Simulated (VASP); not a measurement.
# MgO in VASP: notebook

MgO is run at these levels: LDA; tasks: single point.

All numbers are computed with VASP 6.6.1; they aren't measurements. Logs are shortened: lines on timing, memory, paths and dates and some standing lists are left out, and cuts for length are marked.

### 1 The cell of the first run

The cell holds a slab with vacuum, 2 atoms: a = 3.124 Å, b = 3.124 Å, c = 28.000 Å, α = 90.00°, β = 90.00°, γ = 120.00°.

### 2 Single point, LDA

INCAR

```
SYSTEM = MgO
PREC = Accurate ; ENCUT = 520
EDIFF = 1E-6 ; ISMEAR = 0
SIGMA = 0.02 ; LREAL = .False.
LASPH = .True. ; NELM = 120
ALGO = Normal ; ISIF = 2
LWAVE = .False. ; LCHARG = .False.
LDIPOL = .True. ; IDIPOL = 3
DIPOL = 0.5 0.5 0.500 ; GGA = CA
NBANDS = 11 ; GGA_COMPAT = .False.
NELMDL = -8
```

KPOINTS

```
regular mesh
0
Gamma
  9 9 1
  0 0 0
```

POSCAR

```
MgO
1.0
    3.1240000000      0.0000000000      0.0000000000
   -1.5620000000      2.7054633614      0.0000000000
    0.0000000000      0.0000000000     28.0000000000
Mg O
1 1
Direct
    0.3333333333      0.6666666667      0.5101964286
    0.6666666667      0.3333333333      0.4898035714
```

Potentials or basis: VASP PAW LDA potentials, release 64 (Mg, O).

Launch:

```
cat potpaw_LDA.64/Mg/POTCAR potpaw_LDA.64/O/POTCAR > POTCAR
mpirun -np 1 vasp_std > vasp.out
```

OUTCAR:

```text
SYSTEM = MgO
   PREC = Accurate
   ENCUT = 520
   EDIFF = 1E-6
   ISMEAR = 0
   LREAL = .False.
   LASPH = .True.
   NELM = 120
   ISIF = 2
   GGA = CA
   NELMDL = -8

 ion  position               nearest neighbor table
   1  0.333  0.667  0.510-   2 1.89   2 1.89   2 1.89
   2  0.667  0.333  0.490-   1 1.89   1 1.89   1 1.89

  LATTYP: Found a hexagonal cell.
 ALAT       =     3.1240000000
 C/A-ratio  =     8.9628681178

  Lattice vectors:

 A1 = (   3.1240000000,   0.0000000000,   0.0000000000)
 A2 = (  -1.5620000000,   2.7054633614,   0.0000000000)
 A3 = (   0.0000000000,   0.0000000000,  28.0000000000)

Analysis of symmetry for initial positions (statically):
=====================================================================
 Subroutine PRICEL returns:
 Original cell was already a primitive cell.

 Routine SETGRP: Setting up the symmetry group for a
 hexagonal supercell.

 Subroutine GETGRP returns: Found  6 space group operations
 (whereof  6 operations were pure point group operations)
 out of a pool of 24 trial point group operations.

The static configuration has the point symmetry C_3v.

Analysis of symmetry for dynamics (positions and initial velocities):
=====================================================================
 Subroutine PRICEL returns:
 Original cell was already a primitive cell.

 Routine SETGRP: Setting up the symmetry group for a
 hexagonal supercell.

 Subroutine GETGRP returns: Found  6 space group operations
 (whereof  6 operations were pure point group operations)
 out of a pool of 24 trial point group operations.

The dynamic configuration has the point symmetry C_3v.

 Subroutine INISYM returns: Found  6 space group operations
 (whereof  6 operations are pure point group operations),
 and found     1 'primitive' translations

----------------------------------------------------------------------------------------

                                     Primitive cell

  volume of cell :     236.6523

  direct lattice vectors                    reciprocal lattice vectors
     3.124000000  0.000000000  0.000000000     0.320102433  0.184811226  0.000000000
    -1.562000000  2.705463361  0.000000000     0.000000000  0.369622451  0.000000000
     0.000000000  0.000000000 28.000000000     0.000000000  0.000000000  0.035714286

  length of vectors
     3.124000000  3.124000000 28.000000000     0.369622451  0.369622451  0.035714286

  position of ions in fractional coordinates (direct lattice)
     0.333333333  0.666666667  0.510196429
     0.666666667  0.333333333  0.489803571

  ion indices of the primitive-cell ions
   primitive index   ion index
                 1           1
                 2           2

----------------------------------------------------------------------------------------

 KPOINTS: regular mesh

Automatic generation of k-mesh.
 Grid dimensions read from file:
 generate k-points for:    9    9    1

 Generating k-lattice:

  Cartesian coordinates                     Fractional coordinates (reciprocal lattice)
     0.035566937  0.020534581  0.000000000     0.111111111  0.000000000  0.000000000
     0.000000000  0.041069161  0.000000000     0.000000000  0.111111111  0.000000000
     0.000000000  0.000000000  0.035714286     0.000000000  0.000000000  1.000000000

  Length of vectors
     0.041069161  0.041069161  0.035714286

  Shift w.r.t. Gamma in fractional coordinates (k-lattice)
     0.000000000  0.000000000  0.000000000

 Subroutine IBZKPT returns following result:
 ===========================================

 Found     12 irreducible k-points:

 Following reciprocal coordinates:
            Coordinates               Weight
  0.000000  0.000000  0.000000      1.000000
  0.111111 -0.000000  0.000000      6.000000
  0.222222  0.000000  0.000000      6.000000
  0.333333 -0.000000  0.000000      6.000000
  0.444444  0.000000  0.000000      6.000000
  0.111111  0.111111  0.000000      6.000000
  0.222222  0.111111  0.000000     12.000000
  0.333333  0.111111  0.000000     12.000000
  0.444444  0.111111  0.000000      6.000000
  0.222222  0.222222  0.000000      6.000000
  0.333333  0.222222  0.000000     12.000000
  0.333333  0.333333  0.000000      2.000000
   k-points           NKPTS =     12   k-points in BZ     NKDIM =     12   number of bands    NBANDS=     11
   number of dos      NEDOS =    301   number of ions     NIONS =      2
   total plane-waves  NPLWV = 120960
   dimension x,y,z NGX =    24 NGY =   24 NGZ =  210
   dimension x,y,z NGXF=    48 NGYF=   48 NGZF=  420
   ions per type =               1   1
   NGX,Y,Z   is equivalent  to a cutoff of  12.77, 12.77, 12.47 a.u.
   NGXF,Y,Z  is equivalent  to a cutoff of  25.54, 25.54, 24.94 a.u.
 SYSTEM =  MgO
   PREC   = accura    normal or accurate (medium, high low for compatibility)
   ISTART =      0    job   : 0-new  1-cont  2-samecut
   ICHARG =      2    charge: 1-file 2-atom 10-const
   ISPIN  =      1    spin polarized calculation?
   LNONCOLLINEAR =      F non collinear calculations
   LSORBIT =      F    spin-orbit coupling
   LASPH  =      T    aspherical Exc in radial PAW
   ENCUT  =  520.0 eV  38.22 Ry    6.18 a.u.   5.81  5.81 52.06*2*pi/ulx,y,z
   NELM   =    120;   NELMIN=  2; NELMDL= -8     # of ELM steps
   EDIFF  = 0.1E-05   stopping-criterion for ELM
   LREAL  =      F    real-space projection
   EDIFFG = 0.1E-04   stopping-criterion for IOM
   NSW    =      0    number of steps for IOM
   IBRION =     -1    ionic relax: 0-MD 1-quasi-New 2-CG
   NFREE  =      0    steps in history (QN), initial steepest desc. (CG)
   ISIF   =      2    stress and relaxation
   ISYM   =      2    0-nonsym 1-usesym 2-fastsym
   POTIM  = 0.5000    time-step for ionic-motion
   TEBEG  =    0.0;   TEEND  =   0.0 temperature during run
   PSTRESS=    0.0 pullay stress
   NELECT =       8.0000    total number of electrons
   NUPDOWN=      -1.0000    fix difference up-down
   EMIN   =  10.00;   EMAX   =-10.00  energy-range for DOS
   EFERMI =   0.00;   METHOD = LEGACY
   ISMEAR =     0;   SIGMA  =   0.02  broadening in eV -4-tet -1-fermi 0-gaus
   EFERMI_NEDOS =   21; number of points for ismear=-14 and -15
   IALGO  =     38    algorithm
   IMIX   =      4    mixing-type and parameters
     AMIX     =   0.40;   BMIX     =  1.00
     AMIX_MAG =   1.60;   BMIX_MAG =  1.00
  volume/ion in A,a.u.               =     118.33       798.50
  Fermi-wavevector in a.u.,A,eV,Ry     =   0.529340  1.000307  3.812362  0.280201
  Thomas-Fermi vector in A             =   1.551391
   LORBIT       =      0    0 simple, 1 ext, 2 COOP (PROOUT), +10 PAW based schemes
   GGA     = CA    functional components
   LHFCALC =     F    Hartree Fock is set to
   AEXX    =    0.0000 exact exchange contribution
   IVDW    =     0    specifies the selected vdW correction
   LEPSILON=     F    determine dielectric tensor
   LRPA    =     F    only Hartree local field effects (RPA)
 non-spin polarized calculation
 Gauss-broadening in eV      SIGMA  =   0.02
  energy-cutoff  :      520.00
  volume of cell :      236.65
 maximum number of plane-waves:      6414
 NGX is ok and might be reduce to    24
   NGX = 11   NGY = 11   NGZ =105

 number of electron       7.9999997 magnetization

 dipolmoment           0.000000      0.000000     -0.231915 electrons x Angstroem

 Free energy of the ion-electron system (eV)
  ---------------------------------------------------
  ext. energy  EPLUGINS =         0.00000000
  ---------------------------------------------------
  free energy    TOTEN  =       -11.20543452 eV

  energy without entropy =      -11.20543452  energy(sigma->0) =      -11.20543452

 E-fermi :  -5.2900     XC(G=0):  -1.5330

 val. band max:       -5.4101134964   @ k =   0.0000   0.0000   0.0000
 cond. band min:      -3.9227593515   @ k =   0.0000   0.0000   0.0000
 fundamental gap:      1.4873541449
 Fermi energy:        -5.2899567801

 k-point     1 :       0.0000    0.0000    0.0000
  band No.  band energies     occupation
      1     -20.6946      2.00000
      2      -7.2732      2.00000
      3      -5.4101      2.00000
      4      -5.4101      2.00000
      5      -3.9228      0.00000
      6      -1.7327      0.00000
      7      -1.1782      0.00000
      8      -0.1900      0.00000
      9       1.0649      0.00000
     10       2.2078      0.00000
     11       2.9811      0.00000

 k-point     2 :       0.1111   -0.0000    0.0000
  band No.  band energies     occupation
      1     -20.6327      2.00000
      2      -7.1507      2.00000
      3      -5.7811      2.00000
      4      -5.4512      2.00000
      5      -3.6773      0.00000
      6      -1.4737      0.00000
      7      -0.9160      0.00000
      8       0.0811      0.00000
      9       1.3541      0.00000
     10       2.4819      0.00000
     11       3.2097      0.00000

 k-point     3 :       0.2222    0.0000    0.0000
  band No.  band energies     occupation
      1     -20.4717      2.00000
      2      -6.9475      2.00000
      3      -6.3843      2.00000
      4      -5.5528      2.00000
      5      -3.0779      0.00000
      6      -0.7160      0.00000
      7      -0.1550      0.00000
      8       0.8536      0.00000
      9       2.1579      0.00000
     10       3.2278      0.00000
     11       3.8711      0.00000
[... 99 lines left out ...]
 k-point    11 :       0.3333    0.2222    0.0000
  band No.  band energies     occupation
      1     -20.0977      2.00000
      2      -7.4639      2.00000
      3      -6.4377      2.00000
      4      -5.7531      2.00000
      5      -0.2881      0.00000
      6       1.6277      0.00000
      7       2.9735      0.00000
      8       3.4733      0.00000
      9       3.8853      0.00000
     10       4.6327      0.00000
     11       5.2623      0.00000

 k-point    12 :       0.3333    0.3333    0.0000
  band No.  band energies     occupation
      1     -20.0640      2.00000
      2      -7.1686      2.00000
      3      -6.9105      2.00000
      4      -5.6757      2.00000
      5       1.0143      0.00000
      6       1.0254      0.00000
      7       2.5042      0.00000
      8       4.8369      0.00000
      9       5.0159      0.00000
     10       5.1273      0.00000
     11       5.4630      0.00000

------------------------ aborting loop because EDIFF is reached ----------------------------------------

 vacuum level on the upper side and lower side of the slab       (xc-potential included)        -2.497         2.424

  FORCE on cell =-STRESS in cart. coord.  units (eV):
  Direction    XX          YY          ZZ          XY          YZ          ZX
  --------------------------------------------------------------------------------------
  -------------------------------------------------------------------------------------
  Total        1.1978868      1.1978868     -1.5065627     -0.0000000      0.0000000      0.0000000
  in kB        8.1099028      8.1099028    -10.1996924     -0.0000000      0.0000000      0.0000000
  external PRESSURE =       2.0067044 kB  Pullay stress =       0.0000000 kB

 VOLUME and BASIS-vectors are now :
 -----------------------------------------------------------------------------
  energy-cutoff  :      520.00
  volume of cell :      236.65
      direct lattice vectors                 reciprocal lattice vectors
     3.124000000  0.000000000  0.000000000     0.320102433  0.184811226  0.000000000
    -1.562000000  2.705463361  0.000000000     0.000000000  0.369622451  0.000000000
     0.000000000  0.000000000 28.000000000     0.000000000  0.000000000  0.035714286

 POSITION                                       TOTAL-FORCE (eV/Angst)
 -----------------------------------------------------------------------------------
     -0.00000      1.80364     14.28550        -0.000000     -0.000000     -2.637915
      1.56200      0.90182     13.71450         0.000000      0.000000      2.637915
 -----------------------------------------------------------------------------------
    total drift:                               -0.000000      0.000000     -0.001116

  FREE ENERGIE OF THE ION-ELECTRON SYSTEM (eV)
  ---------------------------------------------------
  free  energy   TOTEN  =       -11.2054345179 eV

  energy  without entropy=      -11.2054345179  energy(sigma->0) =      -11.20543452

 vacuum level on the upper side and lower side of the slab        -1.858         3.130
```

Run time: 49 s. Hardware: 1 thread of Intel Xeon (Emerald Rapids), shared host; peak memory 0.26 GiB.

What came out:

```yaml
Free_energy: -11.2054 eV
Largest_force: 2.638 eV/Å
Band_gap_on_the_k_mesh: 1.49 eV
```

Forces in eV/Å, atoms in the order of the input:
```
Mg   0.000  0.000 -2.638
O    0.000  0.000  2.638
```

Levels at points of the mesh, in eV from the valence-band top:
```csv
k point,band 2,band 3,band 4,band 5,band 6,band 7
"(0.00, 0.00, 0.00)",-1.86,0.00,0.00,1.49,3.68,4.23
```

### 3 Single point, LDA

This run uses another cell than the first one.

INCAR

```
SYSTEM = MgO
PREC = Accurate ; ENCUT = 520
EDIFF = 1E-6 ; ISMEAR = 0
SIGMA = 0.02 ; LREAL = .FALSE.
LASPH = .TRUE. ; NELM = 120
ALGO = Normal ; ISIF = 2
LWAVE = .FALSE. ; LCHARG = .FALSE.
LDIPOL = .TRUE. ; IDIPOL = 3
DIPOL = 0.5 0.5 0.500 ; NBANDS = 11
GGA_COMPAT = .FALSE. ; NELMDL = -8
```

KPOINTS

```
Automatic mesh
0
G
  9 9 1
  0 0 0
```

POSCAR

```
MgO
1.0
    3.3740000000      0.0000000000      0.0000000000
   -1.6870000000      2.9219697124      0.0000000000
    0.0000000000      0.0000000000     28.0000000000
Mg O
1 1
Direct
    0.3333333333      0.6666666667      0.5025535714
    0.6666666667      0.3333333333      0.4974464286
```

Potentials or basis: VASP PAW LDA potentials, release 64 (Mg, O).

Launch:

```
cat potpaw_LDA.64/Mg/POTCAR potpaw_LDA.64/O/POTCAR > POTCAR
mpirun -np 1 vasp_std > vasp.out
```

It took 74 s on 1 thread of Intel Xeon 8481C, shared host; peak memory 0.32 GiB.

It converged, with:

```yaml
Free_energy: -11.8775 eV
Largest_force: 0.813 eV/Å
Band_gap_on_the_k_mesh: 3.01 eV (least direct gap 3.38 eV)
```

Forces on the atoms (eV/Å):
```
Mg   0.000  0.000 -0.813
O    0.000  0.000  0.813
```

Levels at points of the mesh, in eV from the valence-band top:
```
           k point  band 1  band 2  band 3  band 4  band 5  band 6  band 7  band 8  band 9
(0.00, 0.00, 0.00)  -14.95   -0.93   -0.37   -0.37    3.01    5.09    5.47    6.03    6.48
```

### 4 Single point, LDA

INCAR

```
SYSTEM = MgO
  PREC = Accurate
  ENCUT = 520
  EDIFF = 1E-6
  ISMEAR = 0
  SIGMA = 0.02
  LREAL = .False.
  LASPH = .True.
  NELM = 120
  ALGO = Normal
  ISIF = 2
  LWAVE = .False.
  LCHARG = .False.
  LDIPOL = .True.
  IDIPOL = 3
  DIPOL = 0.5 0.5 0.500
  GGA = CA
  NBANDS = 11
  GGA_COMPAT = .False.
  NELMDL = -8
```

KPOINTS

```
regular mesh
0
Gamma
  9 9 1
  0 0 0
```

POSCAR

```
MgO
1.0
    3.1240000000      0.0000000000      0.0000000000
   -1.5620000000      2.7054633614      0.0000000000
    0.0000000000      0.0000000000     28.0000000000
Mg O
1 1
Direct
    0.3333333333      0.6666666667      0.5051071429
    0.6666666667      0.3333333333      0.4948928571
```

Launch:

```
cat potpaw_LDA.64/Mg/POTCAR potpaw_LDA.64/O/POTCAR > POTCAR
mpirun -np 1 vasp_std > vasp.out
```

Run time: 65 s. Hardware: 1 thread of Intel Xeon 8481C, shared host; peak memory 0.26 GiB.

It converged, with:

```yaml
Free_energy: -11.7487 eV
Largest_force: 1.213 eV/Å
Band_gap_on_the_k_mesh: 2.85 eV (least direct gap 2.93 eV)
```

Forces on the atoms (eV/Å):
```
Mg   0.000  0.000 -1.213
O    0.000  0.000  1.213
```

Levels at points of the mesh, in eV from the valence-band top:
| k point | band 1 | band 2 | band 3 | band 4 | band 5 | band 6 | band 7 | band 8 | band 9 |
| --- | --- | --- | --- | --- | --- | --- | --- | --- | --- |
| (0.00, 0.00, 0.00) | -15.18 | -1.28 | -0.09 | -0.09 | 2.85 | 4.78 | 5.28 | 6.12 | 6.87 |

### 5 Single point, LDA

This run uses another cell than the first one.

INCAR

```
SYSTEM = MgO
ALGO = Normal
DIPOL = 0.5 0.5 0.500
EDIFF = 1E-6
ENCUT = 520
GGA = CA
GGA_COMPAT = .FALSE.
IDIPOL = 3
ISIF = 2
ISMEAR = 0
LASPH = .TRUE.
LCHARG = .TRUE.
LDIPOL = .TRUE.
LELF = .TRUE.
LREAL = .FALSE.
LVACPOTAV = .TRUE.
LVHAR = .TRUE.
LWAVE = .FALSE.
NBANDS = 11
NELM = 120
NELMDL = -8
PREC = Accurate
SIGMA = 0.02
```

KPOINTS

```
k-points
0
G
  9 9 1
  0 0 0
```

POSCAR

```
MgO
1.0
    3.2490000000      0.0000000000      0.0000000000
   -1.6245000000      2.8137165369      0.0000000000
    0.0000000000      0.0000000000     28.0000000000
Mg O
1 1
Direct
    0.3333333333      0.6666666667      0.5101964286
    0.6666666667      0.3333333333      0.4898035714
```

Launch:

```
cat potpaw_LDA.64/Mg/POTCAR potpaw_LDA.64/O/POTCAR > POTCAR
mpirun -np 1 vasp_std > vasp.out
```

It took 44 s on 1 thread of Intel Xeon 8481C, shared host; peak memory 0.27 GiB.

Results (log left out):

- Free energy: -11.2014 eV
- Largest force: 2.959 eV/Å
- Band gap on the k mesh: 1.65 eV

Forces in eV/Å, atoms in the order of the input:
```
Mg   0.000  0.000 -2.959
O    0.000  0.000  2.959
```

Levels at points of the mesh, in eV from the valence-band top:
| k point | band 2 | band 3 | band 4 | band 5 | band 6 | band 7 |
| --- | --- | --- | --- | --- | --- | --- |
| (0.00, 0.00, 0.00) | -1.57 | 0.00 | 0.00 | 1.65 | 3.82 | 4.33 |

### 6 Overview

| cell | gap on the mesh (eV) | largest force (eV/Å) |
| --- | --- | --- |
| a = 3.124, b = 3.124, c = 28.000 Å, angles 90.0, 90.0, 120.0°, 2 atoms, atomic positions A | 1.49 | 2.64 |
| a = 3.374, b = 3.374, c = 28.000 Å, angles 90.0, 90.0, 120.0°, 2 atoms, atomic positions B | 3.01 | 0.81 |
| a = 3.124, b = 3.124, c = 28.000 Å, angles 90.0, 90.0, 120.0°, 2 atoms, atomic positions C | 2.85 | 1.21 |
| a = 3.249, b = 3.249, c = 28.000 Å, angles 90.0, 90.0, 120.0°, 2 atoms, atomic positions A | 1.65 | 2.96 |

Alike in all rows: task single point; level LDA; potentials or basis VASP PAW LDA potentials, release 64 (Mg, O); no spin polarisation; k mesh 9 × 9 × 1; cutoff (eV) 520; smearing gaussian 0.02 eV.

Absolute energies hang on the potentials; compare differences alone.
